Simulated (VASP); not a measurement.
Write the native input for VASP 6.6.1 that does the following.

| Quantity | Value |
| --- | --- |
| Task | single point |
| Functional | r2SCAN |
| Potentials or basis | VASP PAW PBE potentials, release 64 (In_d) |
| Cutoff | 550 eV |
| k mesh | 7 × 7 × 7 |
| Occupations | methfessel-paxton, width 0.1 eV |
| Spin | no spin polarisation |
| Dipole correction | no |
| Further INCAR settings | ALGO = Normal; EDIFF = 1e-06; NBANDS = 12 |

The system is In.

```
In
1.0
     3.02275    0.00000    0.00000
     0.00000    3.02275    0.00000
     0.00000    0.00000    3.02275
In
1
Cartesian
  0.0000 0.0000 0.0000
```

This isn't the form of In at room conditions, which is tetragonal.

These files were run (other wordings do the same):

POSCAR

```
In
1.0
    3.0227521509      0.0000000000      0.0000000000
    0.0000000000      3.0227521509      0.0000000000
    0.0000000000      0.0000000000      3.0227521509
In
1
Direct
    0.0000000000      0.0000000000      0.0000000000
```

INCAR.step1

```
PREC     = Accurate       # precision mode
ENCUT    = 550            # plane-wave cutoff, eV
ISMEAR   = 1              # smearing method
SIGMA    = 0.1            # smearing width, eV
LREAL    = False          # projectors in reciprocal space
LASPH    = True           # aspherical terms in the spheres
NELM     = 120            # most SCF steps
NBANDS   = 12             # bands
GGA      = PE             # functional
ALGO     = Normal         # electronic algorithm
EDIFF    = 1E-5           # SCF threshold, eV
LWAVE    = True           # write WAVECAR
LCHARG   = False          # write CHGCAR
GGA_COMPAT= False
```

INCAR.step2

```
PREC     = Accurate       # precision mode
ENCUT    = 550            # plane-wave cutoff, eV
EDIFF    = 1E-6           # SCF threshold, eV
ISMEAR   = 1              # smearing method
SIGMA    = 0.1            # smearing width, eV
LREAL    = False          # projectors in reciprocal space
LASPH    = True           # aspherical terms in the spheres
NELM     = 120            # most SCF steps
ALGO     = Normal         # electronic algorithm
ISIF     = 2              # what is computed and relaxed
LWAVE    = False          # write WAVECAR
LCHARG   = True           # write CHGCAR
METAGGA  = R2SCAN         # meta-GGA
LMIXTAU  = True         
LELF     = True           # ELF
LVHAR    = True         
NBANDS   = 12             # bands
ISTART   = 1            
GGA_COMPAT= False
```

KPOINTS

```
Automatic mesh
0
Gamma
  7 7 7
```

Potentials or basis: VASP PAW PBE potentials, release 64 (In_d).

The run is started by

```sh
$ cat potpaw_PBE.64/In_d/POTCAR > POTCAR
$ cp INCAR.step1 INCAR
$ mpirun -np 1 vasp_std > vasp.out
$ cp INCAR.step2 INCAR
$ mpirun -np 1 vasp_std > vasp.out
```

Results of the run:

The pressure is 0.1 GPa and the band gap on the k mesh is zero (an odd number of electrons rules out a gap without spin polarisation).

Caveat: the PAW data sets were made with another functional, which shifts forces and pressure a little; spin-orbit coupling is left out, which moves the levels of the heavy elements.

Wall time 23 s on 1 thread of Intel Xeon 8481C, with other jobs on the host, peak memory 0.14 GiB.
